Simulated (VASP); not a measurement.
# GaSb in VASP: a series of runs

The runs below take GaSb through single point, with PBE+D3(BJ).

Program: VASP 6.6.1. These are calculated values, not measurements. Logs are shortened: lines on timing, memory, paths and dates and some standing lists are left out, and cuts for length are marked.

## Step 1: The cell of the first run

The cell holds a slab with vacuum, 4 atoms: a = 4.349 Å, b = 4.349 Å, c = 18.910 Å, α = 90.00°, β = 90.00°, γ = 120.00°.

## Step 2: Single point, PBE+D3(BJ)

Contents of INCAR:

```
ALGO = Normal
DIPOL = 0.5 0.5 0.375
EDIFF = 1E-6
ENCUT = 400
GGA = PE
GGA_COMPAT = False
IDIPOL = 3
ISIF = 2
ISMEAR = 0
IVDW = 12
LASPH = True
LCHARG = False
LDIPOL = True
LREAL = False
LWAVE = False
NBANDS = 26
NELM = 120
NELMDL = -8
PREC = Accurate
SIGMA = 0.05
```

Contents of KPOINTS:

```
k-points
0
Gamma
  6 6 1
```

Contents of POSCAR:

```
GaSb
1.0
    4.3491655765      0.0000000000      0.0000000000
   -2.1745827882      3.7664878745      0.0000000000
    0.0000000000      0.0000000000     18.9102903910
Ga Sb
2 2
Direct
    0.3333333333      0.6666666667      0.2752546411
    0.5000000000      1.0000000000      0.5119059618
    0.6666666667      0.3333333333      0.2379656741
    0.8333333333      0.6666666667      0.4746169948
```

Potentials or basis: VASP PAW PBE potentials, release 64 (Ga_d, Sb).

On the command line:

```bash
$ cat potpaw_PBE.64/Ga_d/POTCAR potpaw_PBE.64/Sb/POTCAR > POTCAR
$ mpirun -np 1 vasp_std > vasp.out
```

OUTCAR:

```text
EDIFF = 1E-6
   ENCUT = 400
   GGA = PE
   ISIF = 2
   ISMEAR = 0
   IVDW = 12
   LASPH = True
   LREAL = False
   NELM = 120
   NELMDL = -8
   PREC = Accurate
 IVDW          = 12

 ion  position               nearest neighbor table
   1  0.333  0.667  0.275-   3 2.61   3 2.61   3 2.61
   2  0.500  0.000  0.512-   4 2.61   4 2.61   4 2.61
   3  0.667  0.333  0.238-   1 2.61   1 2.61   1 2.61
   4  0.833  0.667  0.475-   2 2.61   2 2.61   2 2.61

  LATTYP: Found a hexagonal cell.
 ALAT       =     4.3491655765
 C/A-ratio  =     4.3480272384

  Lattice vectors:

 A1 = (   4.3491655765,   0.0000000000,   0.0000000000)
 A2 = (  -2.1745827882,   3.7664878745,   0.0000000000)
 A3 = (   0.0000000000,   0.0000000000,  18.9102903910)

Analysis of symmetry for initial positions (statically):
=====================================================================
 Subroutine PRICEL returns:
 Original cell was already a primitive cell.

 Routine SETGRP: Setting up the symmetry group for a
 hexagonal supercell.

 Subroutine GETGRP returns: Found  2 space group operations
 (whereof  2 operations were pure point group operations)
 out of a pool of 24 trial point group operations.

The static configuration has the point symmetry C_1h.

Analysis of symmetry for dynamics (positions and initial velocities):
=====================================================================
 Subroutine PRICEL returns:
 Original cell was already a primitive cell.

 Routine SETGRP: Setting up the symmetry group for a
 hexagonal supercell.

 Subroutine GETGRP returns: Found  2 space group operations
 (whereof  2 operations were pure point group operations)
 out of a pool of 24 trial point group operations.

The dynamic configuration has the point symmetry C_1h.

 Subroutine INISYM returns: Found  2 space group operations
 (whereof  2 operations are pure point group operations),
 and found     1 'primitive' translations

----------------------------------------------------------------------------------------

                                     Primitive cell

  volume of cell :     309.7710

  direct lattice vectors                    reciprocal lattice vectors
     4.349165576  0.000000000  0.000000000     0.229929163  0.132749664  0.000000000
    -2.174582788  3.766487875  0.000000000     0.000000000  0.265499328  0.000000000
     0.000000000  0.000000000 18.910290391     0.000000000  0.000000000  0.052881261

  length of vectors
     4.349165576  4.349165576 18.910290391     0.265499328  0.265499328  0.052881261

  position of ions in fractional coordinates (direct lattice)
     0.333333333  0.666666667  0.275254641
     0.500000000  0.000000000  0.511905962
     0.666666667  0.333333333  0.237965674
     0.833333333  0.666666667  0.474616995

  ion indices of the primitive-cell ions
   primitive index   ion index
                 1           1
                 2           2
                 3           3
                 4           4

----------------------------------------------------------------------------------------

 KPOINTS: k-points

Automatic generation of k-mesh.
 Grid dimensions read from file:
 generate k-points for:    6    6    1

 Generating k-lattice:

  Cartesian coordinates                     Fractional coordinates (reciprocal lattice)
     0.038321527  0.022124944  0.000000000     0.166666667  0.000000000  0.000000000
     0.000000000  0.044249888  0.000000000     0.000000000  0.166666667  0.000000000
     0.000000000  0.000000000  0.052881261     0.000000000  0.000000000  1.000000000

  Length of vectors
     0.044249888  0.044249888  0.052881261

  Shift w.r.t. Gamma in fractional coordinates (k-lattice)
     0.000000000  0.000000000  0.000000000

 Subroutine IBZKPT returns following result:
 ===========================================

 Found     13 irreducible k-points:

 Following reciprocal coordinates:
            Coordinates               Weight
  0.000000  0.000000  0.000000      1.000000
  0.166667 -0.000000  0.000000      4.000000
  0.000000  0.166667  0.000000      2.000000
  0.333333  0.000000  0.000000      4.000000
  0.000000  0.333333  0.000000      2.000000
  0.500000 -0.000000  0.000000      2.000000
  0.000000  0.500000  0.000000      1.000000
  0.166667  0.166667  0.000000      4.000000
 -0.333333  0.166667  0.000000      2.000000
  0.333333  0.166667  0.000000      4.000000
 -0.166667  0.500000  0.000000      4.000000
  0.500000  0.333333  0.000000      4.000000
  0.333333  0.333333  0.000000      2.000000
   k-points           NKPTS =     13   k-points in BZ     NKDIM =     13   number of bands    NBANDS=     26
   number of dos      NEDOS =    301   number of ions     NIONS =      4
   total plane-waves  NPLWV =  98784
   dimension x,y,z NGX =    28 NGY =   28 NGZ =  126
   dimension x,y,z NGXF=    56 NGYF=   56 NGZF=  252
   ions per type =               2   2
   NGX,Y,Z   is equivalent  to a cutoff of  10.70, 10.70, 11.08 a.u.
   NGXF,Y,Z  is equivalent  to a cutoff of  21.41, 21.41, 22.15 a.u.
 SYSTEM =  unknown system
   PREC   = accura    normal or accurate (medium, high low for compatibility)
   ISTART =      0    job   : 0-new  1-cont  2-samecut
   ICHARG =      2    charge: 1-file 2-atom 10-const
   ISPIN  =      1    spin polarized calculation?
   LNONCOLLINEAR =      F non collinear calculations
   LSORBIT =      F    spin-orbit coupling
   LASPH  =      T    aspherical Exc in radial PAW
   ENCUT  =  400.0 eV  29.40 Ry    5.42 a.u.   7.09  7.09 30.84*2*pi/ulx,y,z
   NELM   =    120;   NELMIN=  2; NELMDL= -8     # of ELM steps
   EDIFF  = 0.1E-05   stopping-criterion for ELM
   LREAL  =      F    real-space projection
   EDIFFG = 0.1E-04   stopping-criterion for IOM
   NSW    =      0    number of steps for IOM
   IBRION =     -1    ionic relax: 0-MD 1-quasi-New 2-CG
   NFREE  =      0    steps in history (QN), initial steepest desc. (CG)
   ISIF   =      2    stress and relaxation
   ISYM   =      2    0-nonsym 1-usesym 2-fastsym
   POTIM  = 0.5000    time-step for ionic-motion
   TEBEG  =    0.0;   TEEND  =   0.0 temperature during run
   PSTRESS=    0.0 pullay stress
   NELECT =      36.0000    total number of electrons
   NUPDOWN=      -1.0000    fix difference up-down
   EMIN   =  10.00;   EMAX   =-10.00  energy-range for DOS
   EFERMI =   0.00;   METHOD = LEGACY
   ISMEAR =     0;   SIGMA  =   0.05  broadening in eV -4-tet -1-fermi 0-gaus
   EFERMI_NEDOS =   21; number of points for ismear=-14 and -15
   IALGO  =     38    algorithm
   IMIX   =      4    mixing-type and parameters
     AMIX     =   0.40;   BMIX     =  1.00
     AMIX_MAG =   1.60;   BMIX_MAG =  1.00
  volume/ion in A,a.u.               =      77.44       522.61
  Fermi-wavevector in a.u.,A,eV,Ry     =   0.798906  1.509713  8.683919  0.638250
  Thomas-Fermi vector in A             =   1.905907
   LORBIT       =      0    0 simple, 1 ext, 2 COOP (PROOUT), +10 PAW based schemes
   GGA     = PE    functional components
   LHFCALC =     F    Hartree Fock is set to
   AEXX    =    0.0000 exact exchange contribution
   IVDW    =    12    specifies the selected vdW correction
   LEPSILON=     F    determine dielectric tensor
   LRPA    =     F    only Hartree local field effects (RPA)
 non-spin polarized calculation
 Gauss-broadening in eV      SIGMA  =   0.05
  energy-cutoff  :      400.00
  volume of cell :      309.77
 maximum number of plane-waves:      5661
   NGX = 15   NGY = 15   NGZ = 61

 number of electron      35.9999997 magnetization

 dipolmoment           0.000000      0.000000     -0.081528 electrons x Angstroem

 Free energy of the ion-electron system (eV)
  ---------------------------------------------------
  ext. energy  EPLUGINS =         0.00000000
  ---------------------------------------------------
  free energy    TOTEN  =       -13.17185149 eV

  energy without entropy =      -13.17185149  energy(sigma->0) =      -13.17185149

 E-fermi :  -1.0553     XC(G=0):  -4.2339

 val. band max:       -1.2694272375   @ k =   0.3333   0.3333   0.0000
 cond. band min:      -0.8123207324   @ k =   0.0000   0.0000   0.0000
 fundamental gap:      0.4571065051
 Fermi energy:        -1.0553339921

 k-point     1 :       0.0000    0.0000    0.0000
  band No.  band energies     occupation
      1     -16.3066      2.00000
      2     -16.2529      2.00000
      3     -16.2523      2.00000
      4     -16.1911      2.00000
      5     -16.1899      2.00000
      6     -15.9067      2.00000
[... 18 lines left out ...]
     25       2.8778      0.00000
     26       2.8822      0.00000

 k-point     2 :       0.1667   -0.0000    0.0000
  band No.  band energies     occupation
      1     -16.3023      2.00000
      2     -16.2567      2.00000
      3     -16.2526      2.00000
      4     -16.1927      2.00000
      5     -16.1866      2.00000
      6     -15.9022      2.00000
[... 18 lines left out ...]
     25       3.3587      0.00000
     26       3.3975      0.00000

 k-point     3 :       0.0000    0.1667    0.0000
  band No.  band energies     occupation
      1     -16.3021      2.00000
      2     -16.2563      2.00000
      3     -16.2529      2.00000
      4     -16.1936      2.00000
      5     -16.1857      2.00000
      6     -15.9023      2.00000
[... 18 lines left out ...]
     25       3.3265      0.00000
     26       3.4025      0.00000

 k-point     4 :       0.3333    0.0000    0.0000
  band No.  band energies     occupation
      1     -16.2934      2.00000
      2     -16.2648      2.00000
      3     -16.2530      2.00000
      4     -16.1975      2.00000
      5     -16.1779      2.00000
      6     -15.8928      2.00000
[... 18 lines left out ...]
     25       4.6187      0.00000
     26       4.7805      0.00000

 k-point     5 :       0.0000    0.3333    0.0000
  band No.  band energies     occupation
      1     -16.2928      2.00000
      2     -16.2648      2.00000
      3     -16.2531      2.00000
      4     -16.1986      2.00000
      5     -16.1772      2.00000
      6     -15.8934      2.00000
[... 18 lines left out ...]
     25       4.5825      0.00000
     26       4.6277      0.00000

 k-point     6 :       0.5000   -0.0000    0.0000
  band No.  band energies     occupation
      1     -16.2885      2.00000
      2     -16.2693      2.00000
      3     -16.2532      2.00000
      4     -16.1999      2.00000
      5     -16.1735      2.00000
      6     -15.8874      2.00000
[... 18 lines left out ...]
     25       5.0146      0.00000
     26       5.2496      0.00000

 k-point     7 :       0.0000    0.5000    0.0000
  band No.  band energies     occupation
      1     -16.2874      2.00000
      2     -16.2698      2.00000
      3     -16.2533      2.00000
      4     -16.2011      2.00000
      5     -16.1728      2.00000
      6     -15.8885      2.00000
[... 18 lines left out ...]
     25       4.8347      0.00000
     26       4.9444      0.00000

 k-point     8 :       0.1667    0.1667    0.0000
  band No.  band energies     occupation
      1     -16.2951      2.00000
      2     -16.2623      2.00000
      3     -16.2535      2.00000
      4     -16.1966      2.00000
      5     -16.1801      2.00000
      6     -15.8952      2.00000
[... 18 lines left out ...]
     25       3.6270      0.00000
     26       4.0605      0.00000

 k-point     9 :      -0.3333    0.1667    0.0000
  band No.  band energies     occupation
      1     -16.2954      2.00000
      2     -16.2626      2.00000
      3     -16.2532      2.00000
      4     -16.1957      2.00000
      5     -16.1807      2.00000
      6     -15.8949      2.00000
[... 18 lines left out ...]
     25       3.5748      0.00000
     26       4.1052      0.00000

 k-point    10 :       0.3333    0.1667    0.0000
  band No.  band energies     occupation
      1     -16.2868      2.00000
      2     -16.2695      2.00000
      3     -16.2543      2.00000
      4     -16.1993      2.00000
      5     -16.1746      2.00000
      6     -15.8862      2.00000
[... 18 lines left out ...]
     25       4.3297      0.00000
     26       4.9705      0.00000

 k-point    11 :      -0.1667    0.5000    0.0000
  band No.  band energies     occupation
      1     -16.2862      2.00000
      2     -16.2698      2.00000
      3     -16.2544      2.00000
      4     -16.2000      2.00000
      5     -16.1743      2.00000
      6     -15.8868      2.00000
[... 18 lines left out ...]
     25       4.4567      0.00000
     26       5.0082      0.00000

 k-point    12 :       0.5000    0.3333    0.0000
  band No.  band energies     occupation
      1     -16.2870      2.00000
      2     -16.2695      2.00000
      3     -16.2542      2.00000
      4     -16.1991      2.00000
      5     -16.1748      2.00000
      6     -15.8860      2.00000
[... 18 lines left out ...]
     25       4.2844      0.00000
     26       5.0163      0.00000

 k-point    13 :       0.3333    0.3333    0.0000
  band No.  band energies     occupation
      1     -16.2793      2.00000
      2     -16.2753      2.00000
      3     -16.2554      2.00000
      4     -16.1998      2.00000
      5     -16.1737      2.00000
      6     -15.8795      2.00000
[... 18 lines left out ...]
     25       4.6771      0.00000
     26       4.9330      0.00000

------------------------ aborting loop because EDIFF is reached ----------------------------------------

 vacuum level on the upper side and lower side of the slab       (xc-potential included)        -0.443         0.424

 Edisp (eV)   -0.76950

 E8    (eV) :    -0.3708

  FORCE on cell =-STRESS in cart. coord.  units (eV):
  Direction    XX          YY          ZZ          XY          YZ          ZX
  --------------------------------------------------------------------------------------
  -------------------------------------------------------------------------------------
  Total      -0.26584    -0.12181    -0.46230    -0.00000     0.19656     0.00000
  in kB      -1.37494    -0.63004    -2.39107    -0.00000     1.01662     0.00000
  external pressure =       -1.47 kB  Pullay stress =        0.00 kB

 VOLUME and BASIS-vectors are now :
 -----------------------------------------------------------------------------
  energy-cutoff  :      400.00
  volume of cell :      309.77
      direct lattice vectors                 reciprocal lattice vectors
     4.349165576  0.000000000  0.000000000     0.229929163  0.132749664  0.000000000
    -2.174582788  3.766487875  0.000000000     0.000000000  0.265499328  0.000000000
     0.000000000  0.000000000 18.910290391     0.000000000  0.000000000  0.052881261

 POSITION                                       TOTAL-FORCE (eV/Angst)
 -----------------------------------------------------------------------------------
     -0.00000      2.51099      5.20515         0.000000      0.033773      0.124702
      2.17458      0.00000      9.68029        -0.000000     -0.028432      0.033598
      2.17458      1.25550      4.50000        -0.000000     -0.076679     -0.024451
      2.17458      2.51099      8.97515         0.000000      0.071339     -0.133848
 -----------------------------------------------------------------------------------
    total drift:                               -0.000002      0.000252      0.000097

  FREE ENERGIE OF THE ION-ELECTRON SYSTEM (eV)
  ---------------------------------------------------
  free  energy   TOTEN  =       -13.9413545081 eV

  energy  without entropy=      -13.9413545081  energy(sigma->0) =      -13.94135451

 vacuum level on the upper side and lower side of the slab         2.927         3.821
```

Run time: 2.3 min. Hardware: 1 thread of Intel Xeon Platinum 8259CL at 2.50GHz (Skylake/Cascade Lake), shared host; peak memory 0.32 GiB.

What came out:

```yaml
Free_energy: -13.9414 eV
Largest_force: 0.152 eV/Å
Band_gap_on_the_k_mesh: 0.46 eV, indirect (least direct gap 0.51 eV)
Dispersion_energy_per_atom: -0.192 eV
```

Forces on the atoms (eV/Å):
```
Ga   0.000  0.034  0.125
Ga   0.000 -0.028  0.034
Sb   0.000 -0.077 -0.024
Sb   0.000  0.071 -0.134
```

Levels at points of the mesh, in eV from the valence-band top:
```
           k point  band 14  band 15  band 16  band 17  band 18  band 19  band 20  band 21  band 22  band 23
(0.00, 0.00, 0.00)    -2.31    -0.48    -0.47    -0.06    -0.05     0.46     0.87     2.42     3.70     3.73
(0.50, 0.00, 0.00)    -5.78    -1.81    -1.42    -1.26    -0.43     0.53     1.40     1.83     2.36     5.09
(0.00, 0.50, 0.00)    -5.79    -1.82    -1.39    -1.21    -0.63     0.88     1.17     1.89     2.37     5.24
```

Caveat: spin-orbit coupling is left out, which moves the levels of the heavy elements.

## Step 3: Single point, PBE+D3(BJ)

Contents of INCAR:

```
PREC = Accurate
ENCUT = 400
EDIFF = 1E-6
ISMEAR = 0
SIGMA = 0.05
LREAL = False
LASPH = True
NELM = 120
ALGO = Normal
ISIF = 2
LWAVE = False
LCHARG = False
LDIPOL = True
IDIPOL = 3
DIPOL = 0.5 0.5 0.389
GGA = PE
IVDW = 12
NBANDS = 26
GGA_COMPAT = False
NELMDL = -8
```

Contents of KPOINTS:

```
regular mesh
0
Gamma
  6 6 1
```

Contents of POSCAR:

```
GaSb
1.0
    4.3491655765      0.0000000000      0.0000000000
   -2.1745827882      3.7664878745      0.0000000000
    0.0000000000      0.0000000000     18.9102903910
Ga Sb
2 2
Direct
    0.3333333333      0.6666666667      0.2752546411
    0.5000000000      1.0000000000      0.5399330301
    0.6666666667      0.3333333333      0.2379656741
    0.8333333333      0.6666666667      0.5026440630
```

Potentials or basis: VASP PAW PBE potentials, release 64 (Ga_d, Sb).

On the command line:

```bash
$ cat potpaw_PBE.64/Ga_d/POTCAR potpaw_PBE.64/Sb/POTCAR > POTCAR
$ mpirun -np 1 vasp_std > vasp.out
```

Run time: 2 min. Hardware: 1 thread of Intel Xeon Platinum 8259CL at 2.50GHz (Skylake/Cascade Lake), shared host; peak memory 0.32 GiB.

The run converged. Its results:

- Free energy: -13.8847 eV
- Largest force: 0.116 eV/Å
- Band gap on the k mesh: 0.45 eV, direct
- Dispersion energy per atom: -0.178 eV

Forces on the atoms (eV/Å):
```
Ga   0.000  0.010  0.093
Ga   0.000 -0.008  0.009
Sb   0.000 -0.023  0.012
Sb   0.000  0.021 -0.114
```

Levels at points of the mesh, in eV from the valence-band top:
```csv
k point,band 16,band 17,band 18,band 19,band 20,band 21
"(0.00, 0.00, 0.00)",-0.47,0.00,0.00,0.45,0.92,2.37
"(0.50, 0.00, 0.00)",-1.34,-1.13,-0.52,0.69,1.36,1.83
"(0.00, 0.50, 0.00)",-1.34,-1.11,-0.58,0.83,1.26,1.85
```

Caveat: spin-orbit coupling is left out, which moves the levels of the heavy elements.
